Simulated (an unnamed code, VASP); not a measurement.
## Two plane-wave programs on Si5Se

File INCAR:

```
SYSTEM = Si5Se
  ALGO = Normal
  EDIFF = 1E-6
  EDIFFG = -0.04
  ENCUT = 600
  GGA = PE
  IBRION = 2
  ISIF = 3
  ISMEAR = 0
  LASPH = .True.
  LCHARG = .False.
  LREAL = .False.
  LWAVE = .False.
  NELM = 80
  NSW = 90
  PREC = Accurate
  SIGMA = 0.1
```

File KPOINTS:

```
k-points
0
Gamma
  6 6 6
  0 0 0
```

The input POSCAR:

```
Si5Se
1.0
    5.7025408000      0.0000000000      0.0000000000
   -2.8512704000      4.9385451900      0.0000000000
    0.0000000000      0.0000000000      3.5583118200
Si Se
5 1
Direct
    0.5000000000      0.0000000000      0.5000000000
    0.0000000000      0.5000000000      0.5000000000
    0.5000000000      0.5000000000      0.5000000000
    0.3333333300      0.6666666700      0.5000000000
    0.6666666700      0.3333333300      0.5000000000
    0.0000000000      0.0000000000      0.0000000000
```

Input for the unnamed code:

```yaml
crystal:
  lattice:
    - [5.7025408, 0.0, 0.0]
    - [-2.8512704, 4.93854519, 0.0]
    - [0.0, 0.0, 3.55831182]
  atoms:
    - { symbol: Si, position: [0.5, 0.0, 0.5] }
    - { symbol: Si, position: [0.0, 0.5, 0.5] }
    - { symbol: Si, position: [0.5, 0.5, 0.5] }
    - { symbol: Si, position: [0.33333333, 0.66666667, 0.5] }
    - { symbol: Si, position: [0.66666667, 0.33333333, 0.5] }
    - { symbol: Se, position: [0.0, 0.0, 0.0] }
basis:
  ecutwfc: 420
kpoints:
  mp_grid: { grid: [6, 6, 6] }
hamiltonian:
  xc: pbe
scf:
  occupations: { method: gaussian, width: 0.1 }
  lower_state_search: "off"
output:
  forces: true
  stress: true
  eigenvalues: true
relax:
  adjacent_minimum: "off"
  f_tol: 0.04
  max_steps: 70
  cell: { stress_tol: 0.4 }
```

Alike in both runs: task relaxation of cell and atoms; functional PBE; k mesh 6 × 6 × 6; occupations gaussian, width 0.1 eV; no spin polarisation.

|  | VASP | unnamed code |
| --- | --- | --- |
| version | VASP 6.6.1 | unnamed code |
| potentials or method | VASP PAW PBE potentials, release 64 (Si, Se), cutoff 600 eV | scalar-relativistic, plane waves, PAW |
| valence electrons in the cell | 26 | 36 |

```csv
,VASP,unnamed code,unnamed code less VASP
"gap on the k mesh at the Fermi level, each at its own relaxed structure (eV)",none,none,-
relaxed volume (Å³/atom),24.27,24.28,+0.013
relaxed length of the cell vector where the two differ most in proportion (Å),2.475,2.470,-0.0052
```

A gap of «none» marks a metal or a gap that the smearing closes. VASP's potentials hold 26 valence electrons a cell and the unnamed code's 36, so a difference there can come from the potentials and not from the codes.

Noted on VASP's run: the volume moved by over 15 %.

How long it took:

- unnamed code: 113 s of wall time on 1 thread of an Arm Neoverse V2, started by `dft run input.yaml --threads 1 --pin off --max-ram 2560MiB --backend cpu --events-out ev --progress --plain --runs-dir out`.

Each run was timed once on a host shared with other jobs, which can slow it. The unnamed code's time covers its whole relaxation, of 18 steps. The unnamed code was a development build.
